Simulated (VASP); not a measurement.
A run of VASP 6.6.1:

INCAR

```
ALGO     = Normal         # electronic algorithm
EDIFF    = 1E-6           # SCF threshold, eV
ENCUT    = 520            # plane-wave cutoff, eV
GGA      = PS             # functional
ISIF     = 2              # what is computed and relaxed
ISMEAR   = -1             # smearing method
LASPH    = T              # aspherical terms in the spheres
LCHARG   = F              # write CHGCAR
LREAL    = F              # projectors in reciprocal space
LWAVE    = F              # write WAVECAR
NBANDS   = 38             # bands
NELM     = 60             # most SCF steps
PREC     = Accurate       # precision mode
SIGMA    = 0.05           # smearing width, eV
```

Contents of KPOINTS:

```
k-points
0
Gamma
  6 6 4
```

The input POSCAR:

```
SnWO5
1.0
    3.7588863752      0.0023144327      0.2706966184
    0.0026480528      3.8181117755      0.0054317145
    0.5337684619      0.0119835721      6.7082062317
Sn W O
1 1 5
Direct
    0.5543955291      0.2380961885     -0.0551801172
    0.1677486565      0.1812405741      0.5047930207
    0.1798651202      0.7160570156      0.5152102431
    0.1052208929      0.2323908320      0.8100481672
    0.2650449857      0.2281359177      0.2373825592
    0.6692694130      0.2248080595      0.5488224165
   -0.3652469230     -0.2631804299     -0.0172102708
```

Potentials or basis: VASP PAW PBE potentials, release 64 (Sn_d, W_sv, O).

The run is started by

```bash
$ cat potpaw_PBE.64/Sn_d/POTCAR potpaw_PBE.64/W_sv/POTCAR potpaw_PBE.64/O/POTCAR > POTCAR
$ mpirun -np 1 vasp_std > vasp.out
```

Hardware: 1 thread of Intel Xeon 8481C (shared host).

**Question.** How long does it take, and how much memory?

**Answer.** It took 4.1 min on 1 thread of Intel Xeon 8481C (shared host), peak memory 0.37 GiB. Counts: scf iterations 15, k points 76.
